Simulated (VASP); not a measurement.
# ZrC (P-6m2) in VASP: further runs

The runs below take ZrC through single point, relaxation of cell and atoms, with PBE.

All numbers are computed with VASP 6.6.1; they aren't measurements. Logs are shortened: lines on timing, memory, paths and dates and some standing lists are left out, and cuts for length are marked.

## (1) The cell of the first run

Symmetry: P-6m2, No. 187, hexagonal system. The conventional cell has a = 3.270 Å, b = 3.270 Å, c = 2.940 Å, α = 90.00°, β = 90.00°, γ = 120.00°. Zr (site symmetry -6m2) has 6 C at 2.39 Å and 8 Zr at 2.94 to 3.27 Å within 3.3 Å. C (site symmetry -6m2) has 6 Zr at 2.39 Å and 8 C at 2.94 to 3.27 Å within 3.3 Å.

The cell was generated, and may not be a known phase.

## (2) Single point, PBE

File INCAR:

```
  ALGO = Normal
  EDIFF = 1E-7
  ENCUT = 520
  GGA = PE
  ISIF = 2
  ISMEAR = 0
  LASPH = T
  LCHARG = F
  LREAL = F
  LWAVE = F
  NBANDS = 15
  NELM = 100
  PREC = Accurate
  SIGMA = 0.1
```

File KPOINTS:

```
k-points
0
Gamma
  18 18 18
```

File POSCAR:

```
ZrC
1.0
    3.2697575813      0.0000000000      0.0000000000
   -1.6348787907      2.8316931296      0.0000000000
    0.0000000000      0.0000000000      2.9400710136
Zr C
1 1
Direct
    0.6666666667      0.3333333333      0.0000000000
    0.3333333333      0.6666666667      0.5000000000
```

Potentials or basis: VASP PAW PBE potentials, release 64 (Zr_sv, C).

Run with:

```
$ cat potpaw_PBE.64/Zr_sv/POTCAR potpaw_PBE.64/C/POTCAR > POTCAR
$ mpirun -np 1 vasp_std > vasp.out
```

OUTCAR:

```text
EDIFF = 1E-7
   ENCUT = 520
   GGA = PE
   ISIF = 2
   ISMEAR = 0
   LASPH = T
   LREAL = F
   NELM = 100
   PREC = Accurate

 ion  position               nearest neighbor table
   1  0.667  0.333  0.000-   2 2.39   2 2.39   2 2.39   2 2.39   2 2.39   2 2.39
   2  0.333  0.667  0.500-   1 2.39   1 2.39   1 2.39   1 2.39   1 2.39   1 2.39

  LATTYP: Found a hexagonal cell.
 ALAT       =     3.2697575813
 C/A-ratio  =     0.8991709448

  Lattice vectors:

 A1 = (   3.2697575813,   0.0000000000,   0.0000000000)
 A2 = (  -1.6348787907,   2.8316931296,   0.0000000000)
 A3 = (   0.0000000000,   0.0000000000,   2.9400710136)

Analysis of symmetry for initial positions (statically):
=====================================================================
 Subroutine PRICEL returns:
 Original cell was already a primitive cell.

 Routine SETGRP: Setting up the symmetry group for a
 hexagonal supercell.

 Subroutine GETGRP returns: Found 12 space group operations
 (whereof 12 operations were pure point group operations)
 out of a pool of 24 trial point group operations.

The static configuration has the point symmetry D_3h.

Analysis of symmetry for dynamics (positions and initial velocities):
=====================================================================
 Subroutine PRICEL returns:
 Original cell was already a primitive cell.

 Routine SETGRP: Setting up the symmetry group for a
 hexagonal supercell.

 Subroutine GETGRP returns: Found 12 space group operations
 (whereof 12 operations were pure point group operations)
 out of a pool of 24 trial point group operations.

The dynamic configuration has the point symmetry D_3h.

 Subroutine INISYM returns: Found 12 space group operations
 (whereof 12 operations are pure point group operations),
 and found     1 'primitive' translations

----------------------------------------------------------------------------------------

                                     Primitive cell

  volume of cell :      27.2220

  direct lattice vectors                    reciprocal lattice vectors
     3.269757581  0.000000000  0.000000000     0.305833070  0.176572805  0.000000000
    -1.634878791  2.831693130  0.000000000     0.000000000  0.353145611  0.000000000
     0.000000000  0.000000000  2.940071014     0.000000000  0.000000000  0.340127839

  length of vectors
     3.269757581  3.269757581  2.940071014     0.353145611  0.353145611  0.340127839

  position of ions in fractional coordinates (direct lattice)
     0.666666667  0.333333333  0.000000000
     0.333333333  0.666666667  0.500000000

  ion indices of the primitive-cell ions
   primitive index   ion index
                 1           1
                 2           2

----------------------------------------------------------------------------------------

 KPOINTS: k-points

Automatic generation of k-mesh.
 Grid dimensions read from file:
 generate k-points for:   18   18   18

 Generating k-lattice:

  Cartesian coordinates                     Fractional coordinates (reciprocal lattice)
     0.016990726  0.009809600  0.000000000     0.055555556  0.000000000  0.000000000
     0.000000000  0.019619201  0.000000000     0.000000000  0.055555556  0.000000000
     0.000000000  0.000000000  0.018895991     0.000000000  0.000000000  0.055555556

  Length of vectors
     0.019619201  0.019619201  0.018895991

  Shift w.r.t. Gamma in fractional coordinates (k-lattice)
     0.000000000  0.000000000  0.000000000

 Subroutine IBZKPT returns following result:
 ===========================================

 Found    370 irreducible k-points:

 Following reciprocal coordinates:
            Coordinates               Weight
  0.000000  0.000000  0.000000      1.000000
  0.055556  0.000000  0.000000      6.000000
  0.111111  0.000000  0.000000      6.000000
  0.166667  0.000000  0.000000      6.000000
  0.222222  0.000000  0.000000      6.000000
  0.277778  0.000000  0.000000      6.000000
[... 16 lines left out ...]
  0.333333  0.111111  0.000000     12.000000
  0.388889  0.111111  0.000000     12.000000
 [... further k-points ...]
   k-points           NKPTS =    370   k-points in BZ     NKDIM =    370   number of bands    NBANDS=     15
   number of dos      NEDOS =    301   number of ions     NIONS =      2
   total plane-waves  NPLWV =  13824
   dimension x,y,z NGX =    24 NGY =   24 NGZ =   24
   dimension x,y,z NGXF=    48 NGYF=   48 NGZF=   48
   ions per type =               1   1
   NGX,Y,Z   is equivalent  to a cutoff of  12.20, 12.20, 13.57 a.u.
   NGXF,Y,Z  is equivalent  to a cutoff of  24.40, 24.40, 27.14 a.u.
 SYSTEM =  unknown system
   PREC   = accura    normal or accurate (medium, high low for compatibility)
   ISTART =      0    job   : 0-new  1-cont  2-samecut
   ICHARG =      2    charge: 1-file 2-atom 10-const
   ISPIN  =      1    spin polarized calculation?
   LNONCOLLINEAR =      F non collinear calculations
   LSORBIT =      F    spin-orbit coupling
   LASPH  =      T    aspherical Exc in radial PAW
   ENCUT  =  520.0 eV  38.22 Ry    6.18 a.u.   6.08  6.08  5.47*2*pi/ulx,y,z
   NELM   =    100;   NELMIN=  2; NELMDL= -5     # of ELM steps
   EDIFF  = 0.1E-06   stopping-criterion for ELM
   LREAL  =      F    real-space projection
   EDIFFG = 0.1E-05   stopping-criterion for IOM
   NSW    =      0    number of steps for IOM
   IBRION =     -1    ionic relax: 0-MD 1-quasi-New 2-CG
   NFREE  =      0    steps in history (QN), initial steepest desc. (CG)
   ISIF   =      2    stress and relaxation
   ISYM   =      2    0-nonsym 1-usesym 2-fastsym
   POTIM  = 0.5000    time-step for ionic-motion
   TEBEG  =    0.0;   TEEND  =   0.0 temperature during run
   PSTRESS=    0.0 pullay stress
   NELECT =      16.0000    total number of electrons
   NUPDOWN=      -1.0000    fix difference up-down
   EMIN   =  10.00;   EMAX   =-10.00  energy-range for DOS
   EFERMI =   0.00;   METHOD = LEGACY
   ISMEAR =     0;   SIGMA  =   0.10  broadening in eV -4-tet -1-fermi 0-gaus
   EFERMI_NEDOS =   21; number of points for ismear=-14 and -15
   IALGO  =     38    algorithm
   IMIX   =      4    mixing-type and parameters
     AMIX     =   0.40;   BMIX     =  1.00
     AMIX_MAG =   1.60;   BMIX_MAG =  1.00
  volume/ion in A,a.u.               =      13.61        91.85
  Fermi-wavevector in a.u.,A,eV,Ry     =   1.371329  2.591436 25.586341  1.880543
  Thomas-Fermi vector in A             =   2.497035
   LORBIT       =      0    0 simple, 1 ext, 2 COOP (PROOUT), +10 PAW based schemes
   GGA     = PE    functional components
   LHFCALC =     F    Hartree Fock is set to
   AEXX    =    0.0000 exact exchange contribution
   IVDW    =     0    specifies the selected vdW correction
   LEPSILON=     F    determine dielectric tensor
   LRPA    =     F    only Hartree local field effects (RPA)
 non-spin polarized calculation
 Gauss-broadening in eV      SIGMA  =   0.10
  energy-cutoff  :      520.00
  volume of cell :       27.22
 maximum number of plane-waves:       759
   NGX = 13   NGY = 13   NGZ = 11

 number of electron      16.0000000 magnetization

 Free energy of the ion-electron system (eV)
  ---------------------------------------------------
  ext. energy  EPLUGINS =         0.00000000
  ---------------------------------------------------
  free energy    TOTEN  =       -18.01662932 eV

  energy without entropy =      -18.01503310  energy(sigma->0) =      -18.01583121

 E-fermi :   8.9847     XC(G=0): -11.8331

 val. band max:        8.9560601593   @ k =   0.2778   0.0556   0.0000
 cond. band min:       9.0145556693   @ k =   0.3889   0.0000   0.0556
 fundamental gap:      0.0584955100
 Fermi energy:         8.9846846042

 k-point     1 :       0.0000    0.0000    0.0000
  band No.  band energies     occupation
      1     -39.2436      2.00000
      2     -17.0459      2.00000
      3     -17.0459      2.00000
      4     -16.6408      2.00000
      5      -1.9912      2.00000
      6       7.4018      2.00000
      7       7.4018      2.00000
      8       7.7465      2.00000
      9      10.6808      0.00000
     10      14.1767      0.00000
     11      14.2208      0.00000
     12      14.2208      0.00000
     13      15.1909      0.00000
     14      15.1909      0.00000
     15      22.9377      0.00000

 k-point     2 :       0.0556    0.0000    0.0000
  band No.  band energies     occupation
      1     -39.2411      2.00000
      2     -17.0698      2.00000
      3     -17.0510      2.00000
      4     -16.6381      2.00000
      5      -1.9354      2.00000
      6       7.2503      2.00000
      7       7.4540      2.00000
      8       7.8117      2.00000
      9      10.5618      0.00000
     10      14.2012      0.00000
     11      14.3535      0.00000
     12      14.3870      0.00000
     13      15.0705      0.00000
     14      15.1507      0.00000
     15      22.7322      0.00000

 k-point     3 :       0.1111    0.0000    0.0000
  band No.  band energies     occupation
      1     -39.2341      2.00000
      2     -17.1379      2.00000
      3     -17.0657      2.00000
      4     -16.6302      2.00000
      5      -1.7736      2.00000
      6       6.8971      2.00000
      7       7.6062      2.00000
      8       7.9483      2.00000
      9      10.2603      0.00000
     10      14.1453      0.00000
     11      14.6896      0.00000
     12      14.7285      0.00000
     13      14.9800      0.00000
     14      15.0407      0.00000
     15      22.4307      0.00000
[... 343 lines left out ...]
 k-point    23 :       0.3333    0.1111    0.0000
  band No.  band energies     occupation
      1     -39.1679      2.00000
      2     -17.6888      2.00000
      3     -17.2444      2.00000
      4     -16.5565      2.00000
      5      -0.1625      2.00000
      6       5.1481      2.00000
      7       7.9936      2.00000
      8       8.6004      2.00000
      9       9.3911      0.00000
     10      13.2478      0.00000
     11      13.3406      0.00000
     12      14.5268      0.00000
     13      16.6707      0.00000
     14      18.8188      0.00000
     15      22.9097      0.00000

 k-point    24 :       0.3889    0.1111    0.0000
  band No.  band energies     occupation
      1     -39.1611      2.00000
      2     -17.7415      2.00000
      3     -17.2629      2.00000
      4     -16.5489      2.00000
      5       0.0171      2.00000
      6       5.0594      2.00000
      7       7.8551      2.00000
      8       8.4810      2.00000
      9       9.6069      0.00000
     10      13.2607      0.00000
     11      13.3729      0.00000
     12      14.3996      0.00000
     13      16.7814      0.00000
     14      19.1053      0.00000
     15      22.3529      0.00000

 [... further k-points ...]

------------------------ aborting loop because EDIFF is reached ----------------------------------------

  FORCE on cell =-STRESS in cart. coord.  units (eV):
  Direction    XX          YY          ZZ          XY          YZ          ZX
  --------------------------------------------------------------------------------------
  -------------------------------------------------------------------------------------
  Total        0.0304207      0.0304207      0.0384109     -0.0000000      0.0000000     -0.0000000
  in kB        1.7904406      1.7904406      2.2607154     -0.0000000      0.0000000     -0.0000000
  external PRESSURE =       1.9471989 kB  Pullay stress =       0.0000000 kB

 VOLUME and BASIS-vectors are now :
 -----------------------------------------------------------------------------
  energy-cutoff  :      520.00
  volume of cell :       27.22
      direct lattice vectors                 reciprocal lattice vectors
     3.269757581  0.000000000  0.000000000     0.305833070  0.176572805  0.000000000
    -1.634878791  2.831693130  0.000000000     0.000000000  0.353145611  0.000000000
     0.000000000  0.000000000  2.940071014     0.000000000  0.000000000  0.340127839

 POSITION                                       TOTAL-FORCE (eV/Angst)
 -----------------------------------------------------------------------------------
      1.63488      0.94390      0.00000         0.000000     -0.000000      0.000000
     -0.00000      1.88780      1.47004        -0.000000      0.000000      0.000000
 -----------------------------------------------------------------------------------
    total drift:                               -0.000000      0.000000      0.000000

  FREE ENERGIE OF THE ION-ELECTRON SYSTEM (eV)
  ---------------------------------------------------
  free  energy   TOTEN  =       -18.0166293231 eV

  energy  without entropy=      -18.0150330977  energy(sigma->0) =      -18.01583121
```

It took 54 s on 1 thread of Intel Xeon 6975P-C (Granite Rapids), shared host; peak memory 0.26 GiB.

Results:

```
Free energy            : -18.0166 eV
Pressure               : 0.2 GPa
Band gap on the k mesh : zero (bands 8 and 9 overlap by 0.40 eV)
```

Levels at points of the mesh, in eV from the Fermi level:
| k point | band 5 | band 6 | band 7 | band 8 | band 9 | band 10 | band 11 | band 12 |
| --- | --- | --- | --- | --- | --- | --- | --- | --- |
| (0.00, 0.00, 0.00) | -10.98 | -1.58 | -1.58 | -1.24 | 1.70 | 5.19 | 5.24 | 5.24 |
| (0.50, 0.00, 0.00) | -8.98 | -4.08 | -0.84 | -0.56 | 0.37 | 4.64 | 5.13 | 5.35 |
| (0.00, 0.00, 0.50) | -8.13 | -4.99 | -0.55 | -0.55 | 1.72 | 1.72 | 4.80 | 4.80 |
| (0.50, 0.00, 0.50) | -9.01 | -3.57 | -2.27 | -2.06 | 2.02 | 5.41 | 6.50 | 6.86 |

## (3) Relaxation of cell and atoms, PBE

File INCAR:

```
  PREC = Accurate
  ENCUT = 600
  EDIFF = 1E-6
  ISMEAR = 0
  SIGMA = 0.1
  LREAL = F
  LASPH = T
  NELM = 100
  ALGO = Normal
  ISIF = 3
  LWAVE = F
  LCHARG = F
  GGA = PE
  IBRION = 2
  NSW = 100
  EDIFFG = -0.01
```

File KPOINTS:

```
Automatic mesh
0
Gamma
  18 18 18
```

File POSCAR:

```
ZrC
1.0
    3.2835593977      0.0000000000      0.0000000000
   -1.6417796989      2.8436458533      0.0000000000
    0.0000000000      0.0000000000      2.9212250054
Zr C
1 1
Direct
    0.6666666667      0.3333333333      0.0000000000
    0.3333333333      0.6666666667      0.5000000000
```

Potentials or basis: VASP PAW PBE potentials, release 64 (Zr_sv, C).

Run with:

```
$ cat potpaw_PBE.64/Zr_sv/POTCAR potpaw_PBE.64/C/POTCAR > POTCAR
$ mpirun -np 1 vasp_std > vasp.out
```

Run time: 3.1 min. Hardware: 1 thread of Intel Xeon 6975P-C (Granite Rapids), shared host; peak memory 0.3 GiB.

Results (log left out):

```yaml
Free_energy: -18.0174 eV
Relaxed_volume: 13.62 Å³/atom
Relaxed_cell: a = 3.271 Å, b = 3.271 Å, c = 2.940 Å, α = 90.00°, β = 90.00°, γ = 120.00°
Space_group_after_relaxing_to_0.1_Å: P-6m2 (No. 187)
Energy_gained_by_relaxing: 1.0 meV/atom
Ionic_steps: 6
Pressure_after_relaxing: 0.0 GPa
Band_gap_on_the_k_mesh: zero (bands 8 and 9 overlap by 0.40 eV)
```

The path:
```tsv
step	energy change (eV)	largest force (eV/Å)	pressure (GPa)	volume (Å³)
1	0.0000	0.0000	0.05	27.28
2	-0.0018	0.0000	-0.45	27.29
3	-0.0020	0.0000	-0.33	27.29
4	-0.0020	0.0000	-0.32	27.29
5	-0.0020	0.0000	0.36	27.19
6	-0.0020	0.0000	0.01	27.24
```

Final structure:
```yaml
crystal:
  lattice:
    - [3.27062, 0.00000, 0.00000]
    - [-1.63531, 2.83244, 0.00000]
    - [0.00000, 0.00000, 2.94034]
  atoms:
    - { symbol: Zr, position: [0.66667, 0.33333, 0.00000] }
    - { symbol: C, position: [0.33333, 0.66667, 0.50000] }
```

Levels at points of the mesh, in eV from the Fermi level:
| k point | band 6 | band 7 | band 8 | band 9 | band 10 | band 11 |
| --- | --- | --- | --- | --- | --- | --- |
| (0.00, 0.00, 0.00) | -1.58 | -1.58 | -1.24 | 1.70 | 5.19 | 5.23 |
| (0.50, 0.00, 0.00) | -4.08 | -0.84 | -0.56 | 0.36 | 4.64 | 5.12 |
| (0.00, 0.00, 0.50) | -4.99 | -0.55 | -0.55 | 1.72 | 1.72 | 4.80 |
| (0.50, 0.00, 0.50) | -3.57 | -2.27 | -2.06 | 2.02 | 5.40 | 6.49 |

[end of part 1 of 2]

The gap in the log of VASP goes by the Fermi energy; the results here count the filled bands.